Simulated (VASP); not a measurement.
# Ir (Fm-3m) in VASP: further runs

The runs below take Ir through single point, with r2SCAN.

Program: VASP 6.6.1. These are calculated values, not measurements. Logs are shortened: lines on timing, memory, paths and dates and some standing lists are left out, and cuts for length are marked.

**1. The cell of the first run**

The structure is cubic, space group Fm-3m (No. 225). Conventional cell: a = 3.771 Å, b = 3.771 Å, c = 3.771 Å, α = 90.00°, β = 90.00°, γ = 90.00°. Within 3.5 Å of Ir (site symmetry m-3m) lie 12 Ir at 2.67 Å.

**2. Single point, r2SCAN**

Contents of POSCAR:

```
Ir
1.0
    0.0000000000      1.8857105571      1.8857105571
    1.8857105571      0.0000000000      1.8857105571
    1.8857105571      1.8857105571      0.0000000000
Ir
1
Direct
    0.0000000000      0.0000000000      0.0000000000
```

Contents of INCAR.step1:

```
SYSTEM = Ir
PREC     = Accurate       ! precision mode
ENCUT    = 520            ! plane-wave cutoff, eV
ISMEAR   = 0              ! smearing method
SIGMA    = 0.1            ! smearing width, eV
LREAL    = .FALSE.        ! projectors in reciprocal space
LASPH    = .TRUE.         ! aspherical terms in the spheres
NELM     = 100            ! most SCF steps
NBANDS   = 10             ! bands
GGA      = PE             ! functional
ALGO     = Normal         ! electronic algorithm
EDIFF    = 1E-4           ! SCF threshold, eV
LWAVE    = .TRUE.         ! write WAVECAR
LCHARG   = .FALSE.        ! write CHGCAR
```

Contents of INCAR.step2:

```
SYSTEM = Ir
PREC     = Accurate       ! precision mode
ENCUT    = 520            ! plane-wave cutoff, eV
EDIFF    = 1E-7           ! SCF threshold, eV
ISMEAR   = 0              ! smearing method
SIGMA    = 0.1            ! smearing width, eV
LREAL    = .FALSE.        ! projectors in reciprocal space
LASPH    = .TRUE.         ! aspherical terms in the spheres
NELM     = 100            ! most SCF steps
ALGO     = Normal         ! electronic algorithm
ISIF     = 2              ! what is computed and relaxed
LWAVE    = .FALSE.        ! write WAVECAR
LCHARG   = .FALSE.        ! write CHGCAR
METAGGA  = R2SCAN         ! meta-GGA
LMIXTAU  = .TRUE.       
NBANDS   = 10             ! bands
ISTART   = 1
```

Contents of KPOINTS:

```
Automatic mesh
0
G
  18 18 18
  0 0 0
```

Potentials or basis: VASP PAW PBE potentials, release 64 (Ir).

Launch:

```console
cat potpaw_PBE.64/Ir/POTCAR > POTCAR
cp INCAR.step1 INCAR
mpirun -np 1 vasp_std > vasp.out
cp INCAR.step2 INCAR
mpirun -np 1 vasp_std > vasp.out
```

OUTCAR:

```text
SYSTEM = Ir
   PREC = Accurate
   ENCUT = 520
   EDIFF = 1E-7
   ISMEAR = 0
   LREAL = .FALSE.
   LASPH = .TRUE.
   NELM = 100
   ISIF = 2
   METAGGA = R2SCAN
   ISTART = 1

 ion  position               nearest neighbor table
   1  0.000  0.000  0.000-

  LATTYP: Found a face centered cubic cell.
 ALAT       =     3.7714211142

  Lattice vectors:

 A1 = (   0.0000000000,   1.8857105571,   1.8857105571)
 A2 = (   1.8857105571,   0.0000000000,   1.8857105571)
 A3 = (   1.8857105571,   1.8857105571,   0.0000000000)

Analysis of symmetry for initial positions (statically):
=====================================================================
 Subroutine PRICEL returns:
 Original cell was already a primitive cell.

 Routine SETGRP: Setting up the symmetry group for a
 face centered cubic supercell.

 Subroutine GETGRP returns: Found 48 space group operations
 (whereof 48 operations were pure point group operations)
 out of a pool of 48 trial point group operations.

The static configuration has the point symmetry O_h .

Analysis of symmetry for dynamics (positions and initial velocities):
=====================================================================
 Subroutine PRICEL returns:
 Original cell was already a primitive cell.

 Routine SETGRP: Setting up the symmetry group for a
 face centered cubic supercell.

 Subroutine GETGRP returns: Found 48 space group operations
 (whereof 48 operations were pure point group operations)
 out of a pool of 48 trial point group operations.

The dynamic configuration has the point symmetry O_h .

 Subroutine INISYM returns: Found 48 space group operations
 (whereof 48 operations are pure point group operations),
 and found     1 'primitive' translations

----------------------------------------------------------------------------------------

                                     Primitive cell

  volume of cell :      13.4108

  direct lattice vectors                    reciprocal lattice vectors
     0.000000000  1.885710557  1.885710557    -0.265152039  0.265152039  0.265152039
     1.885710557  0.000000000  1.885710557     0.265152039 -0.265152039  0.265152039
     1.885710557  1.885710557  0.000000000     0.265152039  0.265152039 -0.265152039

  length of vectors
     2.666797445  2.666797445  2.666797445     0.459256804  0.459256804  0.459256804

  position of ions in fractional coordinates (direct lattice)
     0.000000000  0.000000000  0.000000000

  ion indices of the primitive-cell ions
   primitive index   ion index
                 1           1

----------------------------------------------------------------------------------------

 KPOINTS: Automatic mesh

Automatic generation of k-mesh.
 Grid dimensions read from file:
 generate k-points for:   18   18   18

 Generating k-lattice:

  Cartesian coordinates                     Fractional coordinates (reciprocal lattice)
    -0.014730669  0.014730669  0.014730669     0.055555556  0.000000000  0.000000000
     0.014730669 -0.014730669  0.014730669     0.000000000  0.055555556  0.000000000
     0.014730669  0.014730669 -0.014730669     0.000000000  0.000000000  0.055555556

  Length of vectors
     0.025514267  0.025514267  0.025514267

  Shift w.r.t. Gamma in fractional coordinates (k-lattice)
     0.000000000  0.000000000  0.000000000

 Subroutine IBZKPT returns following result:
 ===========================================

 Found    195 irreducible k-points:

 Following reciprocal coordinates:
            Coordinates               Weight
  0.000000  0.000000  0.000000      1.000000
  0.055556  0.000000  0.000000      8.000000
  0.111111  0.000000  0.000000      8.000000
  0.166667  0.000000  0.000000      8.000000
  0.222222  0.000000  0.000000      8.000000
  0.277778  0.000000  0.000000      8.000000
[... 16 lines left out ...]
 -0.277778  0.055556  0.000000     24.000000
 -0.222222  0.055556  0.000000     24.000000
 [... further k-points ...]
   k-points           NKPTS =    195   k-points in BZ     NKDIM =    195   number of bands    NBANDS=     10
   number of dos      NEDOS =    301   number of ions     NIONS =      1
   total plane-waves  NPLWV =   8000
   dimension x,y,z NGX =    20 NGY =   20 NGZ =   20
   dimension x,y,z NGXF=    40 NGYF=   40 NGZF=   40
   ions per type =               1
   NGX,Y,Z   is equivalent  to a cutoff of  12.47, 12.47, 12.47 a.u.
   NGXF,Y,Z  is equivalent  to a cutoff of  24.94, 24.94, 24.94 a.u.
 SYSTEM =  Ir
   PREC   = accura    normal or accurate (medium, high low for compatibility)
   ISTART =      1    job   : 0-new  1-cont  2-samecut
   ICHARG =      0    charge: 1-file 2-atom 10-const
   ISPIN  =      1    spin polarized calculation?
   LNONCOLLINEAR =      F non collinear calculations
   LSORBIT =      F    spin-orbit coupling
   LASPH  =      T    aspherical Exc in radial PAW
   ENCUT  =  520.0 eV  38.22 Ry    6.18 a.u.   4.96  4.96  4.96*2*pi/ulx,y,z
   NELM   =    100;   NELMIN=  2; NELMDL=  0     # of ELM steps
   EDIFF  = 0.1E-06   stopping-criterion for ELM
   LREAL  =      F    real-space projection
   EDIFFG = 0.1E-05   stopping-criterion for IOM
   NSW    =      0    number of steps for IOM
   IBRION =     -1    ionic relax: 0-MD 1-quasi-New 2-CG
   NFREE  =      0    steps in history (QN), initial steepest desc. (CG)
   ISIF   =      2    stress and relaxation
   ISYM   =      2    0-nonsym 1-usesym 2-fastsym
   POTIM  = 0.5000    time-step for ionic-motion
   TEBEG  =    0.0;   TEEND  =   0.0 temperature during run
   PSTRESS=    0.0 pullay stress
   NELECT =       9.0000    total number of electrons
   NUPDOWN=      -1.0000    fix difference up-down
   EMIN   =  10.00;   EMAX   =-10.00  energy-range for DOS
   EFERMI =   0.00;   METHOD = LEGACY
   ISMEAR =     0;   SIGMA  =   0.10  broadening in eV -4-tet -1-fermi 0-gaus
   EFERMI_NEDOS =   21; number of points for ismear=-14 and -15
   IALGO  =     38    algorithm
   IMIX   =      4    mixing-type and parameters
     AMIX     =   0.40;   BMIX     =  1.00
     AMIX_MAG =   1.60;   BMIX_MAG =  1.00
  volume/ion in A,a.u.               =      13.41        90.50
  Fermi-wavevector in a.u.,A,eV,Ry     =   1.433301  2.708546 27.951140  2.054351
  Thomas-Fermi vector in A             =   2.552834
   LORBIT       =      0    0 simple, 1 ext, 2 COOP (PROOUT), +10 PAW based schemes
   METAGGA = R2SCAN    functional components
   LHFCALC =     F    Hartree Fock is set to
   AEXX    =    0.0000 exact exchange contribution
   IVDW    =     0    specifies the selected vdW correction
   LEPSILON=     F    determine dielectric tensor
   LRPA    =     F    only Hartree local field effects (RPA)
 non-spin polarized calculation
 Gauss-broadening in eV      SIGMA  =   0.10
  energy-cutoff  :      520.00
  volume of cell :       13.41
 maximum number of plane-waves:       372
   NGX =  9   NGY =  9   NGZ =  9

 number of electron       9.0000001 magnetization

 Free energy of the ion-electron system (eV)
  ---------------------------------------------------
  ext. energy  EPLUGINS =         0.00000000
  ---------------------------------------------------
  free energy    TOTEN  =       -52.29683672 eV

  energy without entropy =      -52.29245249  energy(sigma->0) =      -52.29464460

 E-fermi :  11.1901     XC(G=0): -15.6999

 val. band max:       11.1868259623   @ k =   0.5000   0.2222   0.1111
 cond. band min:      11.1984972718   @ k =  -0.3333   0.3333   0.0000
 fundamental gap:      0.0116713095
 Fermi energy:        11.1900702605

 k-point     1 :       0.0000    0.0000    0.0000
  band No.  band energies     occupation
      1      -0.9981      2.00000
      2       6.7921      2.00000
      3       6.7921      2.00000
      4       6.7921      2.00000
      5       9.7530      2.00000
      6       9.7530      2.00000
      7      26.1066      0.00000
      8      32.3086      0.00000
      9      32.3086      0.00000
     10      32.3086      0.00000

 k-point     2 :       0.0556    0.0000    0.0000
  band No.  band energies     occupation
      1      -0.8458      2.00000
      2       6.7066      2.00000
      3       6.8597      2.00000
      4       6.8597      2.00000
      5       9.7077      2.00000
      6       9.7077      2.00000
      7      26.3750      0.00000
      8      31.5438      0.00000
      9      32.5612      0.00000
     10      32.5612      0.00000

 k-point     3 :       0.1111    0.0000    0.0000
  band No.  band energies     occupation
      1      -0.4058      2.00000
      2       6.4884      2.00000
      3       7.0357      2.00000
      4       7.0357      2.00000
      5       9.6092      2.00000
      6       9.6092      2.00000
      7      27.1116      0.00000
      8      30.0270      0.00000
      9      33.2955      0.00000
     10      33.2955      0.00000

 k-point     4 :       0.1667    0.0000    0.0000
  band No.  band energies     occupation
      1       0.2630      2.00000
      2       6.2456      2.00000
      3       7.2293      2.00000
      4       7.2293      2.00000
      5       9.5740      2.00000
      6       9.5740      2.00000
      7      27.9295      0.00000
      8      28.5910      0.00000
      9      34.4439      0.00000
     10      34.4439      0.00000
[... 222 lines left out ...]
 k-point    22 :      -0.3333    0.0556    0.0000
  band No.  band energies     occupation
      1       2.2325      2.00000
      2       6.8513      2.00000
      3       7.0035      2.00000
      4       7.4332      2.00000
      5      10.7168      2.00000
      6      11.7431      0.00000
      7      22.9426      0.00000
      8      27.4372      0.00000
      9      33.5548      0.00000
     10      35.7598      0.00000

 k-point    23 :      -0.2778    0.0556    0.0000
  band No.  band energies     occupation
      1       1.9815      2.00000
      2       6.4691      2.00000
      3       7.1025      2.00000
      4       7.2174      2.00000
      5      10.0011      2.00000
      6      11.0422      1.96350
      7      24.7449      0.00000
      8      28.5770      0.00000
      9      34.7200      0.00000
     10      36.6389      0.00000

 k-point    24 :      -0.2222    0.0556    0.0000
  band No.  band energies     occupation
      1       1.4081      2.00000
      2       6.0488      2.00000
      3       7.2804      2.00000
      4       7.3832      2.00000
      5       9.4378      2.00000
      6      10.4176      2.00000
      7      26.3598      0.00000
      8      29.2121      0.00000
      9      34.8722      0.00000
     10      36.2716      0.00000

 [... further k-points ...]

------------------------ aborting loop because EDIFF is reached ----------------------------------------

  FORCE on cell =-STRESS in cart. coord.  units (eV):
  Direction    XX          YY          ZZ          XY          YZ          ZX
  --------------------------------------------------------------------------------------
  -------------------------------------------------------------------------------------
  Total        2.3777451      2.3777451      2.3777451      0.0000000      0.0000000      0.0000000
  in kB      284.0669958    284.0669958    284.0669958      0.0000000      0.0000000      0.0000000
  external PRESSURE =     284.0669958 kB  Pullay stress =       0.0000000 kB

 VOLUME and BASIS-vectors are now :
 -----------------------------------------------------------------------------
  energy-cutoff  :      520.00
  volume of cell :       13.41
      direct lattice vectors                 reciprocal lattice vectors
     0.000000000  1.885710557  1.885710557    -0.265152039  0.265152039  0.265152039
     1.885710557  0.000000000  1.885710557     0.265152039 -0.265152039  0.265152039
     1.885710557  1.885710557  0.000000000     0.265152039  0.265152039 -0.265152039

 POSITION                                       TOTAL-FORCE (eV/Angst)
 -----------------------------------------------------------------------------------
      0.00000      0.00000      0.00000         0.000000      0.000000      0.000000
 -----------------------------------------------------------------------------------
    total drift:                                0.000000      0.000000     -0.000000

  FREE ENERGIE OF THE ION-ELECTRON SYSTEM (eV)
  ---------------------------------------------------
  free  energy   TOTEN  =       -52.2968367218 eV

  energy  without entropy=      -52.2924524870  energy(sigma->0) =      -52.29464460
```

It took 1.9 min on 1 thread of Intel Xeon Platinum 8375C at 2.90GHz (Ice Lake), shared host; peak memory 0.15 GiB.

What came out:

| Property | Result |
| --- | --- |
| Free energy | -52.2968 eV |
| Pressure | 28.4 GPa |
| Band gap on the k mesh | zero (an odd number of electrons rules out a gap without spin polarisation) |

Caveat: the cell stands under pressure; the PAW data sets were made with another functional, which shifts forces and pressure a little; spin-orbit coupling is left out, which moves the levels of the heavy elements.

**3. Single point, r2SCAN**

This run uses another cell than the first one, of 13.79 Å³/atom.

Contents of POSCAR:

```
Ir
1.0
    0.0000000000      1.9032737394      1.9032737394
    1.9032737394      0.0000000000      1.9032737394
    1.9032737394      1.9032737394      0.0000000000
Ir
1
Direct
    0.0000000000      0.0000000000      0.0000000000
```

Contents of INCAR.step1:

```
SYSTEM = Ir
PREC     = Accurate       ! precision mode
ENCUT    = 520            ! plane-wave cutoff, eV
ISMEAR   = 0              ! smearing method
SIGMA    = 0.1            ! smearing width, eV
LREAL    = .False.        ! projectors in reciprocal space
LASPH    = .True.         ! aspherical terms in the spheres
NELM     = 80             ! most SCF steps
NBANDS   = 10             ! bands
GGA      = PE             ! functional
ALGO     = Normal         ! electronic algorithm
EDIFF    = 1E-4           ! SCF threshold, eV
LWAVE    = .True.         ! write WAVECAR
LCHARG   = .False.        ! write CHGCAR
```

Contents of INCAR.step2:

```
SYSTEM = Ir
PREC     = Accurate       ! precision mode
ENCUT    = 520            ! plane-wave cutoff, eV
EDIFF    = 1E-6           ! SCF threshold, eV
ISMEAR   = 0              ! smearing method
SIGMA    = 0.1            ! smearing width, eV
LREAL    = .False.        ! projectors in reciprocal space
LASPH    = .True.         ! aspherical terms in the spheres
NELM     = 80             ! most SCF steps
ALGO     = Normal         ! electronic algorithm
ISIF     = 2              ! what is computed and relaxed
LWAVE    = .False.        ! write WAVECAR
LCHARG   = .True.         ! write CHGCAR
METAGGA  = R2SCAN         ! meta-GGA
LMIXTAU  = .True.       
LELF     = .True.         ! ELF
LVHAR    = .True.       
NBANDS   = 10             ! bands
ISTART   = 1
```

Contents of KPOINTS:

```
regular mesh
0
Gamma
  18 18 18
  0 0 0
```

Potentials or basis: VASP PAW PBE potentials, release 64 (Ir).

Launch:

```console
cat potpaw_PBE.64/Ir/POTCAR > POTCAR
cp INCAR.step1 INCAR
mpirun -np 1 vasp_std > vasp.out
cp INCAR.step2 INCAR
mpirun -np 1 vasp_std > vasp.out
```

Wall time 97 s (1 thread of Intel Xeon Platinum 8375C at 2.90GHz (Ice Lake), shared host); peak memory 0.15 GiB.

The run converged. Its results:

```yaml
Free_energy: -52.3476 eV
Pressure: 14.9 GPa
Band_gap_on_the_k_mesh: zero (an odd number of electrons rules out a gap without spin polarisation)
```

Levels at points of the mesh, in eV from the Fermi level:
| k point | band 2 | band 3 | band 4 | band 5 | band 6 | band 7 |
| --- | --- | --- | --- | --- | --- | --- |
| (0.00, 0.00, 0.00) | -4.21 | -4.21 | -4.21 | -1.38 | -1.38 | 14.99 |
| (0.50, 0.00, 0.00) | -4.37 | -4.37 | -0.82 | 0.93 | 0.93 | 7.89 |
| (0.50, 0.50, 0.00) | -7.98 | 0.84 | 1.59 | 1.59 | 1.74 | 11.40 |

Caveat: the cell stands under pressure; the PAW data sets were made with another functional, which shifts forces and pressure a little; spin-orbit coupling is left out, which moves the levels of the heavy elements.

(Part 1 of 2 ends here.)
